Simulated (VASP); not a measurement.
# Al2O3 (R-3c) in VASP: single point with PBE

Aim: the single point of Al2O3 with PBE.

All numbers are computed with VASP 6.6.1; they aren't measurements. Logs are shortened: lines on timing, memory, paths and dates and some standing lists are left out, and cuts for length are marked.

**1. The cell of the first run**

It takes space group R-3c (No. 167, trigonal). Conventional cell: a = 4.808 Å, b = 4.808 Å, c = 13.123 Å, α = 90.00°, β = 90.00°, γ = 120.00°. Al (site symmetry 3) has 6 O at 1.87 to 1.99 Å within 2.5 Å. O (site symmetry 2) has 4 Al at 1.87 to 1.99 Å and 12 O at 2.55 to 2.90 Å within 2.9 Å. Within 2.9 Å of O (site symmetry 2) lie 4 Al at 1.87 to 1.99 Å and 12 O at 2.55 to 2.90 Å.

**2. Single point, PBE**

INCAR

```
SYSTEM = Al2O3
ALGO = Normal ; EDIFF = 1E-6
ENCUT = 600 ; GGA = PE
GGA_COMPAT = .FALSE. ; ISIF = 2
ISMEAR = -1 ; LASPH = .TRUE.
LCHARG = .TRUE. ; LELF = .TRUE.
LREAL = Auto ; LVHAR = .TRUE.
LWAVE = .FALSE. ; NBANDS = 267
NELM = 120 ; PREC = Accurate
SIGMA = 0.01
```

KPOINTS

```
k-points
0
G
  1 1 2
  0 0 0
```

POSCAR

```
Al2O3
1.0
   -7.2118252900     12.4912478080     -0.0000000021
  -14.4236505717     -0.0000000010      0.0000000021
   -2.4039417608      1.3879164236      4.3742070950
Al O
36 54
Direct
    0.1173707633      0.1173707633      0.9436631200
    0.0492959033      0.0492959033      0.5563368800
    0.2840374300      0.2840374300      0.4436631200
    0.2159625700      0.2159625700      0.0563368800
    0.1173707633      0.4507040967      0.9436631200
    0.0492959033      0.3826292367      0.5563368800
    0.2840374300      0.6173707633      0.4436631200
    0.2159625700      0.5492959033      0.0563368800
    0.1173707633      0.7840374300      0.9436631200
    0.0492959033      0.7159625700      0.5563368800
    0.2840374300      0.9507040967      0.4436631200
    0.2159625700      0.8826292367      0.0563368800
    0.4507040967      0.1173707633      0.9436631200
    0.3826292367      0.0492959033      0.5563368800
    0.6173707633      0.2840374300      0.4436631200
    0.5492959033      0.2159625700      0.0563368800
    0.4507040967      0.4507040967      0.9436631200
    0.3826292367      0.3826292367      0.5563368800
    0.6173707633      0.6173707633      0.4436631200
    0.5492959033      0.5492959033      0.0563368800
    0.4507040967      0.7840374300      0.9436631200
    0.3826292367      0.7159625700      0.5563368800
    0.6173707633      0.9507040967      0.4436631200
    0.5492959033      0.8826292367      0.0563368800
    0.7840374300      0.1173707633      0.9436631200
    0.7159625700      0.0492959033      0.5563368800
    0.9507040967      0.2840374300      0.4436631200
    0.8826292367      0.2159625700      0.0563368800
    0.7840374300      0.4507040967      0.9436631200
    0.7159625700      0.3826292367      0.5563368800
    0.9507040967      0.6173707633      0.4436631200
    0.8826292367      0.5492959033      0.0563368800
    0.7840374300      0.7840374300      0.9436631200
    0.7159625700      0.7159625700      0.5563368800
    0.9507040967      0.9507040967      0.4436631200
    0.8826292367      0.8826292367      0.0563368800
    0.0833333333      0.1853830467      0.2500000000
    0.1479502867      0.0187163800      0.7500000000
    0.1853830467      0.3146169533      0.2500000000
    0.3146169533      0.0833333333      0.2500000000
    0.0187163800      0.2500000000      0.7500000000
    0.2500000000      0.1479502867      0.7500000000
    0.0833333333      0.5187163800      0.2500000000
    0.1479502867      0.3520497133      0.7500000000
    0.1853830467      0.6479502867      0.2500000000
    0.3146169533      0.4166666667      0.2500000000
    0.0187163800      0.5833333333      0.7500000000
    0.2500000000      0.4812836200      0.7500000000
    0.0833333333      0.8520497133      0.2500000000
    0.1479502867      0.6853830467      0.7500000000
    0.1853830467      0.9812836200      0.2500000000
    0.3146169533      0.7500000000      0.2500000000
    0.0187163800      0.9166666667      0.7500000000
    0.2500000000      0.8146169533      0.7500000000
    0.4166666667      0.1853830467      0.2500000000
    0.4812836200      0.0187163800      0.7500000000
    0.5187163800      0.3146169533      0.2500000000
    0.6479502867      0.0833333333      0.2500000000
    0.3520497133      0.2500000000      0.7500000000
    0.5833333333      0.1479502867      0.7500000000
    0.4166666667      0.5187163800      0.2500000000
    0.4812836200      0.3520497133      0.7500000000
    0.5187163800      0.6479502867      0.2500000000
    0.6479502867      0.4166666667      0.2500000000
    0.3520497133      0.5833333333      0.7500000000
    0.5833333333      0.4812836200      0.7500000000
    0.4166666667      0.8520497133      0.2500000000
    0.4812836200      0.6853830467      0.7500000000
    0.5187163800      0.9812836200      0.2500000000
    0.6479502867      0.7500000000      0.2500000000
    0.3520497133      0.9166666667      0.7500000000
    0.5833333333      0.8146169533      0.7500000000
    0.7500000000      0.1853830467      0.2500000000
    0.8146169533      0.0187163800      0.7500000000
    0.8520497133      0.3146169533      0.2500000000
    0.9812836200      0.0833333333      0.2500000000
    0.6853830467      0.2500000000      0.7500000000
    0.9166666667      0.1479502867      0.7500000000
    0.7500000000      0.5187163800      0.2500000000
    0.8146169533      0.3520497133      0.7500000000
    0.8520497133      0.6479502867      0.2500000000
    0.9812836200      0.4166666667      0.2500000000
    0.6853830467      0.5833333333      0.7500000000
    0.9166666667      0.4812836200      0.7500000000
    0.7500000000      0.8520497133      0.2500000000
    0.8146169533      0.6853830467      0.7500000000
    0.8520497133      0.9812836200      0.2500000000
    0.9812836200      0.7500000000      0.2500000000
    0.6853830467      0.9166666667      0.7500000000
    0.9166666667      0.8146169533      0.7500000000
```

Potentials or basis: VASP PAW PBE potentials, release 64 (Al, O).

Launch:

```sh
$ cat potpaw_PBE.64/Al/POTCAR potpaw_PBE.64/O/POTCAR > POTCAR
$ mpirun -np 1 vasp_std > vasp.out
```

OUTCAR:

```text
SYSTEM = Al2O3
   EDIFF = 1E-6
   ENCUT = 600
   GGA = PE
   ISIF = 2
   ISMEAR = -1
   LASPH = .TRUE.
   LREAL = Auto
   NELM = 120
   PREC = Accurate

 ion  position               nearest neighbor table
   1  0.117  0.117  0.944-  38 1.87  41 1.87  42 1.87  76 1.99  51 1.99  37 1.99   2 2.68  28 2.82
                            12 2.82   4 2.82   2 3.25  14 3.25   6 3.25
   2  0.049  0.049  0.556-  38 1.87  78 1.87  53 1.87  37 1.99  51 1.99  76 1.99   1 2.68  11 2.82
                            27 2.82  35 2.82   1 3.25  25 3.25   9 3.25
   3  0.284  0.284  0.444-  39 1.87  55 1.87  46 1.87  42 1.99  44 1.99  59 1.99   4 2.68   6 2.82
                            14 2.82  18 2.82   4 3.25  16 3.25   8 3.25
   4  0.216  0.216  0.056-  39 1.87  40 1.87  37 1.87  59 1.99  44 1.99  42 1.99   3 2.68  13 2.82
                             5 2.82   1 2.82   3 3.25  27 3.25  11 3.25
   5  0.117  0.451  0.944-  44 1.87  47 1.87  48 1.87  82 1.99  39 1.99  43 1.99   6 2.68  32 2.82
                             4 2.82   8 2.82   6 3.25  10 3.25  18 3.25
   6  0.049  0.383  0.556-  44 1.87  84 1.87  41 1.87  43 1.99  39 1.99  82 1.99   5 2.68  31 2.82
                             3 2.82  27 2.82   5 3.25  29 3.25   1 3.25
   7  0.284  0.617  0.444-  45 1.87  61 1.87  52 1.87  48 1.99  50 1.99  65 1.99   8 2.68  18 2.82
                            10 2.82  22 2.82   8 3.25  20 3.25  12 3.25
   8  0.216  0.549  0.056-  45 1.87  46 1.87  43 1.87  65 1.99  50 1.99  48 1.99   7 2.68  17 2.82
                             9 2.82   5 2.82   7 3.25  31 3.25   3 3.25
   9  0.117  0.784  0.944-  50 1.87  53 1.87  54 1.87  88 1.99  45 1.99  49 1.99  10 2.68  36 2.82
[... 107 lines left out ...]
  89  0.685  0.917  0.750-  33 1.87  26 1.87  24 1.99  23 1.99
  90  0.917  0.815  0.750-  10 1.87  33 1.87  35 1.99  36 1.99

  LATTYP: Found a base centered monoclinic cell.
 ALAT       =    21.3094322460
 B/A-ratio  =     0.6768669574
 C/A-ratio  =     0.2431144463
 COS(beta)  =    -0.1419373685

  Lattice vectors:

 A1 = (   4.8078835292, -11.1033313844,   4.3742070971)
 A2 = (  12.0197088109,   1.3879164246,   4.3742070929)
 A3 = (  -2.4039417608,   1.3879164236,   4.3742070950)

Analysis of symmetry for initial positions (statically):
=====================================================================
 Subroutine PRICEL returns following result:

  LATTYP: Found a trigonal (rhomboedric) cell.
 ALAT       =     5.1806308208
 COS(alpha) =     0.5693617619

  Lattice vectors:

 A1 = (   0.0000000023,  -2.7758328453,   4.3742070957)
 A2 = (   2.4039417626,   1.3879164239,   4.3742070943)
 A3 = (  -2.4039417608,   1.3879164236,   4.3742070950)

   9 primitive cells build up your supercell.

 Routine SETGRP: Setting up the symmetry group for a
 base centered monoclinic supercell.

 Subroutine GETGRP returns: Found  4 space group operations
 (whereof  2 operations were pure point group operations)
 out of a pool of  4 trial point group operations.

The static configuration has the point symmetry S_2 .
 The point group associated with its full space group is C_2h.

Analysis of symmetry for dynamics (positions and initial velocities):
=====================================================================
 Subroutine PRICEL returns following result:

  LATTYP: Found a trigonal (rhomboedric) cell.
 ALAT       =     5.1806308208
 COS(alpha) =     0.5693617619

  Lattice vectors:

 A1 = (   0.0000000023,  -2.7758328453,   4.3742070957)
 A2 = (   2.4039417626,   1.3879164239,   4.3742070943)
 A3 = (  -2.4039417608,   1.3879164236,   4.3742070950)

   9 primitive cells build up your supercell.

 Routine SETGRP: Setting up the symmetry group for a
[... 88 lines left out ...]
   NGX,Y,Z   is equivalent  to a cutoff of  13.83, 13.83, 13.48 a.u.
   NGXF,Y,Z  is equivalent  to a cutoff of  27.66, 27.66, 26.96 a.u.
 SYSTEM =  Al2O3
   PREC   = accura    normal or accurate (medium, high low for compatibility)
   ISTART =      0    job   : 0-new  1-cont  2-samecut
   ICHARG =      2    charge: 1-file 2-atom 10-const
   ISPIN  =      1    spin polarized calculation?
   LNONCOLLINEAR =      F non collinear calculations
   LSORBIT =      F    spin-orbit coupling
   LASPH  =      T    aspherical Exc in radial PAW
   ENCUT  =  600.0 eV  44.10 Ry    6.64 a.u.  28.81 28.81 10.35*2*pi/ulx,y,z
   NELM   =    120;   NELMIN=  2; NELMDL= -5     # of ELM steps
   EDIFF  = 0.1E-05   stopping-criterion for ELM
   LREAL  =      T    real-space projection
   EDIFFG = 0.1E-04   stopping-criterion for IOM
   NSW    =      0    number of steps for IOM
   IBRION =     -1    ionic relax: 0-MD 1-quasi-New 2-CG
   NFREE  =      0    steps in history (QN), initial steepest desc. (CG)
   ISIF   =      2    stress and relaxation
   ISYM   =      2    0-nonsym 1-usesym 2-fastsym
   POTIM  = 0.5000    time-step for ionic-motion
   TEBEG  =    0.0;   TEEND  =   0.0 temperature during run
   PSTRESS=    0.0 pullay stress
   NELECT =     432.0000    total number of electrons
   NUPDOWN=      -1.0000    fix difference up-down
   EMIN   =  10.00;   EMAX   =-10.00  energy-range for DOS
   EFERMI =   0.00;   METHOD = LEGACY
   ISMEAR =    -1;   SIGMA  =   0.01  broadening in eV -4-tet -1-fermi 0-gaus
   EFERMI_NEDOS =   21; number of points for ismear=-14 and -15
   IALGO  =     38    algorithm
   IMIX   =      4    mixing-type and parameters
     AMIX     =   0.40;   BMIX     =  1.00
     AMIX_MAG =   1.60;   BMIX_MAG =  1.00
  volume/ion in A,a.u.               =       8.76        59.09
  Fermi-wavevector in a.u.,A,eV,Ry     =   1.339808  2.531870 24.423627  1.795086
  Thomas-Fermi vector in A             =   2.468171
   LORBIT       =      0    0 simple, 1 ext, 2 COOP (PROOUT), +10 PAW based schemes
   GGA     = PE    functional components
   LHFCALC =     F    Hartree Fock is set to
   AEXX    =    0.0000 exact exchange contribution
   IVDW    =     0    specifies the selected vdW correction
   LEPSILON=     F    determine dielectric tensor
   LRPA    =     F    only Hartree local field effects (RPA)
 non-spin polarized calculation
  energy-cutoff  :      600.00
  volume of cell :      788.10
 maximum number of plane-waves:     26375
 NGX is ok and might be reduce to   120
   NGX = 57   NGY = 57   NGZ = 21

 number of electron     431.9999990 magnetization

 Free energy of the ion-electron system (eV)
  ---------------------------------------------------
  ext. energy  EPLUGINS =         0.00000000
  ---------------------------------------------------
  free energy    TOTEN  =      -673.43393036 eV

  energy without entropy =     -673.43393036  energy(sigma->0) =     -673.43393036

 E-fermi :   6.0613     XC(G=0): -11.5394

 val. band max:        5.8014151715   @ k =   0.0000   0.0000   0.0000
 cond. band min:      11.6562687428   @ k =   0.0000   0.0000   0.0000
 fundamental gap:      5.8548535713
 Fermi energy:         6.0613462029

 k-point     1 :       0.0000    0.0000    0.0000
  band No.  band energies     occupation
      1     -13.2134      2.00000
      2     -12.6849      2.00000
      3     -12.6849      2.00000
      4     -12.6849      2.00000
      5     -12.6849      2.00000
      6     -12.5599      2.00000
[... 220 lines left out ...]
    227      14.9663      0.00000
    228      14.9663      0.00000

 k-point     2 :       0.0000    0.0000    0.5000
  band No.  band energies     occupation
      1     -12.4464      2.00000
      2     -12.4464      2.00000
      3     -12.2577      2.00000
      4     -12.2577      2.00000
      5     -12.2323      2.00000
      6     -12.2323      2.00000
[... 220 lines left out ...]
    227      14.9117      0.00000
    228      14.9117      0.00000
 [bands above 228 left out]

------------------------ aborting loop because EDIFF is reached ----------------------------------------

  FORCE on cell =-STRESS in cart. coord.  units (eV):
  Direction    XX          YY          ZZ          XY          YZ          ZX
  --------------------------------------------------------------------------------------
  -------------------------------------------------------------------------------------
  Total       -2.0532863     -1.8900738     -2.3941080      0.1413462     -0.0684030      0.1184775
  in kB       -4.1742623     -3.8424568     -4.8671415      0.2873520     -0.1390610      0.2408607
  external PRESSURE =      -4.2946202 kB  Pullay stress =       0.0000000 kB

 VOLUME and BASIS-vectors are now :
 -----------------------------------------------------------------------------
  energy-cutoff  :      600.00
  volume of cell :      788.10
      direct lattice vectors                 reciprocal lattice vectors
    -7.211825290 12.491247808 -0.000000002    -0.000000000  0.080056053 -0.025401429
   -14.423650572 -0.000000001  0.000000002    -0.069330576 -0.040028027 -0.025401429
    -2.403941761  1.387916424  4.374207095     0.000000000  0.000000000  0.228612861

 POSITION                                       TOTAL-FORCE (eV/Angst)
 -----------------------------------------------------------------------------------
     -4.80788      2.77583      4.12778         0.004644     -0.001461     -0.014742
     -2.40394      1.38792      2.43353        -0.003588      0.003291      0.014742
     -7.21183      4.16375      1.94067         0.003588     -0.003291     -0.014742
     -4.80788      2.77583      0.24643        -0.004644      0.001461      0.014742
     -9.61577      2.77583      4.12778         0.004644     -0.001461     -0.014742
     -7.21183      1.38792      2.43353        -0.003588      0.003291      0.014742
[... 82 lines left out ...]
    -19.96750      9.60223      3.28066        -0.001691     -0.001598      0.000160
    -20.16355     12.49125      3.28066        -0.000539     -0.002263     -0.000160
 -----------------------------------------------------------------------------------
    total drift:                                0.000057     -0.000003      0.000000

  FREE ENERGIE OF THE ION-ELECTRON SYSTEM (eV)
  ---------------------------------------------------
  free  energy   TOTEN  =      -673.4339303592 eV

  energy  without entropy=     -673.4339303592  energy(sigma->0) =     -673.43393036
```

Wall time 34 min (1 thread of Intel Xeon 8259CL, shared host); peak memory 1.2 GiB.

What came out:

```
Free energy            : -673.4339 eV
Pressure               : -0.4 GPa
Largest force          : 0.025 eV/Å
Band gap on the k mesh : 5.85 eV
```

Forces in eV/Å, atoms in the order of the input:
```
Al   0.005 -0.001 -0.015
Al  -0.004  0.003  0.015
Al   0.004 -0.003 -0.015
Al  -0.005  0.001  0.015
Al   0.005 -0.001 -0.015
Al  -0.004  0.003  0.015
Al   0.004 -0.003 -0.015
Al  -0.005  0.001  0.015
Al   0.005 -0.001 -0.015
Al  -0.004  0.003  0.015
Al   0.004 -0.003 -0.015
Al  -0.005  0.001  0.015
Al   0.005 -0.001 -0.015
Al  -0.004  0.003  0.015
Al   0.004 -0.003 -0.015
Al  -0.005  0.001  0.015
Al   0.005 -0.001 -0.015
Al  -0.004  0.003  0.015
Al   0.004 -0.003 -0.015
Al  -0.005  0.001  0.015
Al   0.005 -0.001 -0.015
Al  -0.004  0.003  0.015
Al   0.004 -0.003 -0.015
Al  -0.005  0.001  0.015
Al   0.005 -0.001 -0.015
Al  -0.004  0.003  0.015
Al   0.004 -0.003 -0.015
Al  -0.005  0.001  0.015
Al   0.005 -0.001 -0.015
Al  -0.004  0.003  0.015
Al   0.004 -0.003 -0.015
Al  -0.005  0.001  0.015
Al   0.005 -0.001 -0.015
Al  -0.004  0.003  0.015
Al   0.004 -0.003 -0.015
Al  -0.005  0.001  0.015
O    0.001  0.002  0.000
O   -0.012 -0.021  0.000
O    0.012  0.021  0.000
O    0.002  0.002  0.000
O   -0.002 -0.002  0.000
O   -0.001 -0.002  0.000
O    0.001  0.002  0.000
O   -0.012 -0.021  0.000
O    0.012  0.021  0.000
O    0.002  0.002  0.000
O   -0.002 -0.002  0.000
O   -0.001 -0.002  0.000
O    0.001  0.002  0.000
O   -0.012 -0.021  0.000
O    0.012  0.021  0.000
O    0.002  0.002  0.000
O   -0.002 -0.002  0.000
O   -0.001 -0.002  0.000
O    0.001  0.002  0.000
O   -0.012 -0.021  0.000
O    0.012  0.021  0.000
O    0.002  0.002  0.000
O   -0.002 -0.002  0.000
O   -0.001 -0.002  0.000
O    0.001  0.002  0.000
O   -0.012 -0.021  0.000
O    0.012  0.021  0.000
O    0.002  0.002  0.000
O   -0.002 -0.002  0.000
O   -0.001 -0.002  0.000
O    0.001  0.002  0.000
O   -0.012 -0.021  0.000
O    0.012  0.021  0.000
O    0.002  0.002  0.000
O   -0.002 -0.002  0.000
O   -0.001 -0.002  0.000
O    0.001  0.002  0.000
O   -0.012 -0.021  0.000
O    0.012  0.021  0.000
O    0.002  0.002  0.000
O   -0.002 -0.002  0.000
O   -0.001 -0.002  0.000
O    0.001  0.002  0.000
O   -0.012 -0.021  0.000
O    0.012  0.021  0.000
O    0.002  0.002  0.000
O   -0.002 -0.002  0.000
O   -0.001 -0.002  0.000
O    0.001  0.002  0.000
O   -0.012 -0.021  0.000
O    0.012  0.021  0.000
O    0.002  0.002  0.000
O   -0.002 -0.002  0.000
O   -0.001 -0.002  0.000
```

Levels at points of the mesh, in eV from the valence-band top:
| k point | band 214 | band 215 | band 216 | band 217 | band 218 | band 219 |
| --- | --- | --- | --- | --- | --- | --- |
| (0.00, 0.00, 0.00) | -0.03 | -0.03 | 0.00 | 5.85 | 7.81 | 7.81 |
| (0.00, 0.00, 0.50) | -0.33 | -0.32 | -0.32 | 8.36 | 8.36 | 8.39 |

Caveat: the k points lie up to 0.72 Å⁻¹ apart.
